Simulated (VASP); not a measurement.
# Fe3Ge (Fm-3m) in VASP: further runs

Fe3Ge is run at these levels: LDA; tasks: single point, relaxation of cell and atoms.

Everything below comes from runs of VASP 6.6.1. Logs are shortened: lines on timing, memory, paths and dates and some standing lists are left out, and cuts for length are marked.

### Step 1. The cell of the first run

It takes space group Fm-3m (No. 225, cubic). Conventional cell: a = 5.570 Å, b = 5.570 Å, c = 5.570 Å, α = 90.00°, β = 90.00°, γ = 90.00°. Within 3.2 Å of Fe (site symmetry m-3m) lie 8 Fe at 2.41 Å and 6 Ge at 2.79 Å. Fe (site symmetry -43m) has 10 Fe at 2.41 to 2.79 Å and 4 Ge at 2.41 Å within 3.2 Å. Ge (site symmetry m-3m) has 14 Fe at 2.41 to 2.79 Å within 3.2 Å.

### Step 2. Single point, LDA, collinear spin, ferromagnetic start

Input file INCAR:

```
SYSTEM = Fe3Ge
PREC = Accurate
ENCUT = 520
EDIFF = 1E-6
ISMEAR = 1
SIGMA = 0.1
LREAL = .False.
LASPH = .True.
NELM = 150
ALGO = Normal
ISIF = 2
LWAVE = .False.
LCHARG = .False.
ISPIN = 2
MAGMOM = 3.5 3.5 3.5 0
LORBIT = 11
LMAXMIX = 4
GGA = CA
NBANDS = 31
```

Input file KPOINTS:

```
Automatic mesh
0
Gamma
  7 7 7
  0 0 0
```

Input file POSCAR:

```
Fe3Ge
1.0
    0.0000000000      2.7850654052      2.7850654052
    2.7850654052      0.0000000000      2.7850654052
    2.7850654052      2.7850654052      0.0000000000
Fe Ge
3 1
Direct
    0.5000000000      0.5000000000      0.5000000000
    0.2500000000      0.2500000000      0.2500000000
    0.7500000000      0.7500000000      0.7500000000
    0.0000000000      0.0000000000      0.0000000000
```

Potentials or basis: VASP PAW LDA potentials, release 64 (Fe, Ge_d).

Command:

```bash
$ cat potpaw_LDA.64/Fe/POTCAR potpaw_LDA.64/Ge_d/POTCAR > POTCAR
$ mpirun -np 1 vasp_std > vasp.out
```

OUTCAR:

```text
SYSTEM = Fe3Ge
   PREC = Accurate
   ENCUT = 520
   EDIFF = 1E-6
   ISMEAR = 1
   LREAL = .False.
   LASPH = .True.
   NELM = 150
   ISIF = 2
   ISPIN = 2
   LORBIT = 11
   GGA = CA

 ion  position               nearest neighbor table
   1  0.500  0.500  0.500-   2 2.41   2 2.41   2 2.41   3 2.41   3 2.41   3 2.41   3 2.41   2 2.41
                             4 2.79   4 2.79   4 2.79   4 2.79   4 2.79   4 2.79
   2  0.250  0.250  0.250-   4 2.41   4 2.41   4 2.41   1 2.41   1 2.41   1 2.41   4 2.41   1 2.41
                             3 2.79   3 2.79   3 2.79   3 2.79   3 2.79   3 2.79
   3  0.750  0.750  0.750-   1 2.41   1 2.41   1 2.41   4 2.41   4 2.41   4 2.41   4 2.41   1 2.41
                             2 2.79   2 2.79   2 2.79   2 2.79   2 2.79   2 2.79
   4  0.000  0.000  0.000-   3 2.41   3 2.41   3 2.41   2 2.41   2 2.41   2 2.41   3 2.41   2 2.41
                             1 2.79   1 2.79   1 2.79   1 2.79   1 2.79   1 2.79

  LATTYP: Found a face centered cubic cell.
 ALAT       =     5.5701308104

  Lattice vectors:

 A1 = (   0.0000000000,   2.7850654052,   2.7850654052)
 A2 = (   2.7850654052,   0.0000000000,   2.7850654052)
 A3 = (   2.7850654052,   2.7850654052,   0.0000000000)

Analysis of symmetry for initial positions (statically):
=====================================================================
 Subroutine PRICEL returns:
 Original cell was already a primitive cell.

 Routine SETGRP: Setting up the symmetry group for a
 face centered cubic supercell.

 Subroutine GETGRP returns: Found 48 space group operations
 (whereof 48 operations were pure point group operations)
 out of a pool of 48 trial point group operations.

The static configuration has the point symmetry O_h .

Analysis of symmetry for dynamics (positions and initial velocities):
=====================================================================
 Subroutine PRICEL returns:
 Original cell was already a primitive cell.

 Routine SETGRP: Setting up the symmetry group for a
 face centered cubic supercell.

 Subroutine GETGRP returns: Found 48 space group operations
 (whereof 48 operations were pure point group operations)
 out of a pool of 48 trial point group operations.

The dynamic configuration has the point symmetry O_h .

Analysis of structural, dynamic, and magnetic symmetry:
=====================================================================
 Subroutine PRICEL returns:
 Original cell was already a primitive cell.

 Routine SETGRP: Setting up the symmetry group for a
 face centered cubic supercell.

 Subroutine GETGRP returns: Found 48 space group operations
 (whereof 48 operations were pure point group operations)
 out of a pool of 48 trial point group operations.

The overall configuration has the point symmetry O_h .

 Subroutine INISYM returns: Found 48 space group operations
 (whereof 48 operations are pure point group operations),
 and found     1 'primitive' translations

----------------------------------------------------------------------------------------

                                     Primitive cell

  volume of cell :      43.2052

  direct lattice vectors                    reciprocal lattice vectors
     0.000000000  2.785065405  2.785065405    -0.179528997  0.179528997  0.179528997
     2.785065405  0.000000000  2.785065405     0.179528997 -0.179528997  0.179528997
     2.785065405  2.785065405  0.000000000     0.179528997  0.179528997 -0.179528997

  length of vectors
     3.938677268  3.938677268  3.938677268     0.310953345  0.310953345  0.310953345

  position of ions in fractional coordinates (direct lattice)
     0.500000000  0.500000000  0.500000000
     0.250000000  0.250000000  0.250000000
     0.750000000  0.750000000  0.750000000
     0.000000000  0.000000000  0.000000000

  ion indices of the primitive-cell ions
   primitive index   ion index
                 1           1
                 2           2
                 3           3
                 4           4

----------------------------------------------------------------------------------------

 KPOINTS: Automatic mesh

Automatic generation of k-mesh.
 Grid dimensions read from file:
 generate k-points for:    7    7    7

 Generating k-lattice:

  Cartesian coordinates                     Fractional coordinates (reciprocal lattice)
    -0.025647000  0.025647000  0.025647000     0.142857143  0.000000000  0.000000000
     0.025647000 -0.025647000  0.025647000     0.000000000  0.142857143  0.000000000
     0.025647000  0.025647000 -0.025647000     0.000000000  0.000000000  0.142857143

  Length of vectors
     0.044421906  0.044421906  0.044421906

  Shift w.r.t. Gamma in fractional coordinates (k-lattice)
     0.000000000  0.000000000  0.000000000

 Subroutine IBZKPT returns following result:
 ===========================================

 Found     20 irreducible k-points:

 Following reciprocal coordinates:
            Coordinates               Weight
  0.000000  0.000000  0.000000      1.000000
  0.142857  0.000000  0.000000      8.000000
  0.285714  0.000000  0.000000      8.000000
  0.428571  0.000000  0.000000      8.000000
  0.142857  0.142857  0.000000      6.000000
  0.285714  0.142857  0.000000     24.000000
[... 12 lines left out ...]
 -0.428571  0.428571  0.142857     24.000000
 -0.285714  0.428571  0.142857     24.000000
   k-points           NKPTS =     20   k-points in BZ     NKDIM =     20   number of bands    NBANDS=     31
   number of dos      NEDOS =    301   number of ions     NIONS =      4
   total plane-waves  NPLWV =  27000
   dimension x,y,z NGX =    30 NGY =   30 NGZ =   30
   dimension x,y,z NGXF=    60 NGYF=   60 NGZF=   60
   ions per type =               3   1
   NGX,Y,Z   is equivalent  to a cutoff of  12.66, 12.66, 12.66 a.u.
   NGXF,Y,Z  is equivalent  to a cutoff of  25.33, 25.33, 25.33 a.u.
 SYSTEM =  Fe3Ge
   PREC   = accura    normal or accurate (medium, high low for compatibility)
   ISTART =      0    job   : 0-new  1-cont  2-samecut
   ICHARG =      2    charge: 1-file 2-atom 10-const
   ISPIN  =      2    spin polarized calculation?
   LNONCOLLINEAR =      F non collinear calculations
   LSORBIT =      F    spin-orbit coupling
   LASPH  =      T    aspherical Exc in radial PAW
   ENCUT  =  520.0 eV  38.22 Ry    6.18 a.u.   7.32  7.32  7.32*2*pi/ulx,y,z
   NELM   =    150;   NELMIN=  2; NELMDL= -5     # of ELM steps
   EDIFF  = 0.1E-05   stopping-criterion for ELM
   LREAL  =      F    real-space projection
   EDIFFG = 0.1E-04   stopping-criterion for IOM
   NSW    =      0    number of steps for IOM
   IBRION =     -1    ionic relax: 0-MD 1-quasi-New 2-CG
   NFREE  =      0    steps in history (QN), initial steepest desc. (CG)
   ISIF   =      2    stress and relaxation
   ISYM   =      2    0-nonsym 1-usesym 2-fastsym
   POTIM  = 0.5000    time-step for ionic-motion
   TEBEG  =    0.0;   TEEND  =   0.0 temperature during run
   PSTRESS=    0.0 pullay stress
   NELECT =      38.0000    total number of electrons
   NUPDOWN=      -1.0000    fix difference up-down
   EMIN   =  10.00;   EMAX   =-10.00  energy-range for DOS
   EFERMI =   0.00;   METHOD = LEGACY
   ISMEAR =     1;   SIGMA  =   0.10  broadening in eV -4-tet -1-fermi 0-gaus
   EFERMI_NEDOS =   21; number of points for ismear=-14 and -15
   IALGO  =     38    algorithm
   IMIX   =      4    mixing-type and parameters
     AMIX     =   0.40;   BMIX     =  1.00
     AMIX_MAG =   1.60;   BMIX_MAG =  1.00
  volume/ion in A,a.u.               =      10.80        72.89
  Fermi-wavevector in a.u.,A,eV,Ry     =   1.568522  2.964077 33.473889  2.460261
  Thomas-Fermi vector in A             =   2.670541
   LORBIT       =     11    0 simple, 1 ext, 2 COOP (PROOUT), +10 PAW based schemes
   GGA     = CA    functional components
   LHFCALC =     F    Hartree Fock is set to
   AEXX    =    0.0000 exact exchange contribution
   IVDW    =     0    specifies the selected vdW correction
   LEPSILON=     F    determine dielectric tensor
   LRPA    =     F    only Hartree local field effects (RPA)
 spin polarized calculation
 Methfessel and Paxton  Order N= 1 SIGMA  =   0.10
  energy-cutoff  :      520.00
  volume of cell :       43.21
 maximum number of plane-waves:      1211
 NGX is ok and might be reduce to    30

 number of electron      38.0000000 magnetization      10.5000000

 number of electron      37.9999986 magnetization       4.8049462

 Free energy of the ion-electron system (eV)
  ---------------------------------------------------
  ext. energy  EPLUGINS =         0.00000000
  ---------------------------------------------------
  free energy    TOTEN  =       -33.66714937 eV

  energy without entropy =      -33.66703142  energy(sigma->0) =      -33.66711005

 E-fermi :   8.2272     XC(G=0): -13.9580

 val. band max:        8.2121521117   @ k =  -0.4286   0.2857   0.1429
 cond. band min:       8.2360644225   @ k =  -0.2857   0.4286   0.1429
 fundamental gap:      0.0239123108
 Fermi energy:         8.2271616833

 spin component 1

 k-point     1 :       0.0000    0.0000    0.0000
  band No.  band energies     occupation
      1     -16.3937      1.00000
      2     -16.3937      1.00000
      3     -16.3937      1.00000
      4     -16.3639      1.00000
      5     -16.3639      1.00000
      6      -4.2843      1.00000
[... 23 lines left out ...]
     30      17.2482      0.00000
     31      17.2482      0.00000

 k-point     2 :       0.1429    0.0000    0.0000
  band No.  band energies     occupation
      1     -16.3942      1.00000
      2     -16.3932      1.00000
      3     -16.3932      1.00000
      4     -16.3631      1.00000
      5     -16.3631      1.00000
      6      -4.0069      1.00000
[... 23 lines left out ...]
     30      17.2658      0.00000
     31      17.9174      0.00000

 k-point     3 :       0.2857    0.0000    0.0000
  band No.  band energies     occupation
      1     -16.3953      1.00000
      2     -16.3920      1.00000
      3     -16.3920      1.00000
      4     -16.3613      1.00000
      5     -16.3613      1.00000
      6      -3.2412      1.00000
[... 567 lines left out ...]
     30      21.4375      0.00000
     31      23.3479      0.00000

 k-point    20 :      -0.2857    0.4286    0.1429
  band No.  band energies     occupation
      1     -16.3963      1.00000
      2     -16.3932      1.00000
      3     -16.3880      1.00000
      4     -16.3633      1.00000
      5     -16.3573      1.00000
      6      -1.6738      1.00000
[... 23 lines left out ...]
     30      20.7501      0.00000
     31      23.3353      0.00000
 Fermi energy:         8.2271616833

 spin component 2

 k-point     1 :       0.0000    0.0000    0.0000
  band No.  band energies     occupation
      1     -16.3981      1.00000
      2     -16.3981      1.00000
      3     -16.3981      1.00000
      4     -16.3725      1.00000
      5     -16.3725      1.00000
      6      -4.1614      1.00000
[... 23 lines left out ...]
     30      17.7985      0.00000
     31      17.7985      0.00000

 k-point     2 :       0.1429    0.0000    0.0000
  band No.  band energies     occupation
      1     -16.3985      1.00000
      2     -16.3975      1.00000
      3     -16.3975      1.00000
      4     -16.3717      1.00000
      5     -16.3717      1.00000
      6      -3.8865      1.00000
[... 23 lines left out ...]
     30      17.9119      0.00000
     31      18.5202      0.00000

 k-point     3 :       0.2857    0.0000    0.0000
  band No.  band energies     occupation
      1     -16.3997      1.00000
      2     -16.3964      1.00000
      3     -16.3964      1.00000
      4     -16.3700      1.00000
      5     -16.3700      1.00000
      6      -3.1293      1.00000
[... 567 lines left out ...]
     30      21.8838      0.00000
     31      23.7025      0.00000

 k-point    20 :      -0.2857    0.4286    0.1429
  band No.  band energies     occupation
      1     -16.4007      1.00000
      2     -16.3977      1.00000
      3     -16.3925      1.00000
      4     -16.3720      1.00000
      5     -16.3661      1.00000
      6      -1.5393      1.00000
[... 23 lines left out ...]
     30      21.0971      0.00000
     31      23.7289      0.00000

------------------------ aborting loop because EDIFF is reached ----------------------------------------

  FORCE on cell =-STRESS in cart. coord.  units (eV):
  Direction    XX          YY          ZZ          XY          YZ          ZX
  --------------------------------------------------------------------------------------
  -------------------------------------------------------------------------------------
  Total        0.0147210      0.0147210      0.0147210      0.0000000      0.0000000      0.0000000
  in kB        0.5458997      0.5458997      0.5458997      0.0000000      0.0000000      0.0000000
  external PRESSURE =       0.5458997 kB  Pullay stress =       0.0000000 kB

 VOLUME and BASIS-vectors are now :
 -----------------------------------------------------------------------------
  energy-cutoff  :      520.00
  volume of cell :       43.21
      direct lattice vectors                 reciprocal lattice vectors
     0.000000000  2.785065405  2.785065405    -0.179528997  0.179528997  0.179528997
     2.785065405  0.000000000  2.785065405     0.179528997 -0.179528997  0.179528997
     2.785065405  2.785065405  0.000000000     0.179528997  0.179528997 -0.179528997

 POSITION                                       TOTAL-FORCE (eV/Angst)
 -----------------------------------------------------------------------------------
      2.78507      2.78507      2.78507        -0.000000     -0.000000     -0.000000
      1.39253      1.39253      1.39253         0.000000     -0.000000     -0.000000
      4.17760      4.17760      4.17760        -0.000000      0.000000      0.000000
      0.00000      0.00000      0.00000        -0.000000     -0.000000     -0.000000
 -----------------------------------------------------------------------------------
    total drift:                                0.000000     -0.000000     -0.000000

  FREE ENERGIE OF THE ION-ELECTRON SYSTEM (eV)
  ---------------------------------------------------
  free  energy   TOTEN  =       -33.6671493687 eV

  energy  without entropy=      -33.6670314242  energy(sigma->0) =      -33.66711005

 total charge

# of ion       s       p       d       tot
------------------------------------------
    1        0.496   0.583   6.321   7.400
    2        0.443   0.587   6.544   7.574
    3        0.443   0.587   6.544   7.574
    4        1.083   1.394  10.174  12.652
--------------------------------------------------
tot          2.466   3.152  29.583  35.201

 magnetization (x)

# of ion       s       p       d       tot
------------------------------------------
    1       -0.004  -0.014   2.414   2.396
    2       -0.008  -0.017   1.218   1.193
    3       -0.008  -0.017   1.218   1.193
    4        0.006  -0.040  -0.007  -0.042
--------------------------------------------------
tot         -0.014  -0.089   4.843   4.740
```

Run time: 42 s. Hardware: 1 thread of AMD EPYC 9R45 (Zen 5), shared host; peak memory 0.15 GiB.

Results:

```yaml
Free_energy: -33.6671 eV
Pressure: 0.1 GPa
Net_moment: 4.80 μB per cell
Site_moments: Fe +2.40, +1.19 (each value once); Ge -0.04 μB
Valence_electrons_inside_the_program's_atomic_spheres: Fe 7.40, 7.57 (each value once); Ge 12.65
```

### Step 3. Relaxation of cell and atoms, LDA, collinear spin, ferromagnetic start

This run uses another cell than the first one, of 11.89 Å³/atom.

Input file INCAR:

```
SYSTEM = Fe3Ge
PREC = Accurate
ENCUT = 600
EDIFF = 1E-6
ISMEAR = 1
SIGMA = 0.1
LREAL = .False.
LASPH = .True.
NELM = 150
ALGO = Normal
ISIF = 3
LWAVE = .False.
LCHARG = .False.
ISPIN = 2
MAGMOM = 3.5 3.5 3.5 0
LORBIT = 11
LMAXMIX = 4
IBRION = 2
NSW = 80
EDIFFG = -0.02
```

KPOINTS is that of step 2.

Input file POSCAR:

```
Fe3Ge
1.0
    0.0000000000      2.8755900000      2.8755900000
    2.8755900000      0.0000000000      2.8755900000
    2.8755900000      2.8755900000      0.0000000000
Fe Ge
3 1
Direct
    0.5000000000      0.5000000000      0.5000000000
    0.2500000000      0.2500000000      0.2500000000
    0.7500000000      0.7500000000      0.7500000000
    0.0000000000      0.0000000000      0.0000000000
```

Potentials or basis: VASP PAW LDA potentials, release 64 (Fe, Ge_d).

Command:

```bash
$ cat potpaw_LDA.64/Fe/POTCAR potpaw_LDA.64/Ge_d/POTCAR > POTCAR
$ mpirun -np 1 vasp_std > vasp.out
```

It took 97 s on 1 thread of AMD EPYC 9R45 (Zen 5), shared host; peak memory 0.17 GiB.

It converged, with:

| Item | Value |
| --- | --- |
| Free energy | -33.6686 eV |
| Relaxed volume | 10.81 Å³/atom |
| Relaxed cell | a = 3.940 Å, b = 3.940 Å, c = 3.940 Å, α = 60.00°, β = 60.00°, γ = 60.00° |
| Space group after relaxing (to 0.1 Å) | Fm-3m (No. 225) |
| Energy gained by relaxing | 70.8 meV/atom |
| Ionic steps | 3 |
| Pressure after relaxing | 0.0 GPa |
| Net moment | 4.81 μB per cell |
| Site moments | Fe +2.40, +1.20 (each value once); Ge -0.04 μB |
| Valence electrons inside the program's atomic spheres | Fe 7.40, 7.57 (each value once); Ge 12.65 |

Step by step:
| step | energy change (eV) | largest force (eV/Å) | pressure (GPa) | volume (Å³) |
| --- | --- | --- | --- | --- |
| 1 | 0.0000 | 0.0000 | -19.22 | 47.56 |
| 2 | 0.1993 | 0.0000 | 36.70 | 38.40 |
| 3 | -0.2831 | 0.0000 | -0.01 | 43.25 |

Final structure:
```xyz
4
Lattice="0.0000 2.7860 2.7860 2.7860 0.0000 2.7860 2.7860 2.7860 0.0000" Properties=species:S:1:pos:R:3 pbc="T T T"
Fe    2.7860    2.7860    2.7860
Fe    1.3930    1.3930    1.3930
Fe    4.1789    4.1789    4.1789
Ge    0.0000    0.0000    0.0000
```

Levels at points of the mesh, in eV from the Fermi level:
Spin up:
```
           k point  band 19  band 20  band 21  band 22  band 23  band 24
(0.00, 0.00, 0.00)    -0.51    -0.14    -0.14     2.89     4.41     4.41
```
Spin down:
| k point | band 14 | band 15 | band 16 | band 17 | band 18 | band 19 | band 20 | band 21 |
| --- | --- | --- | --- | --- | --- | --- | --- | --- |
| (0.00, 0.00, 0.00) | -1.77 | 0.55 | 0.55 | 0.55 | 1.08 | 1.08 | 1.16 | 1.16 |
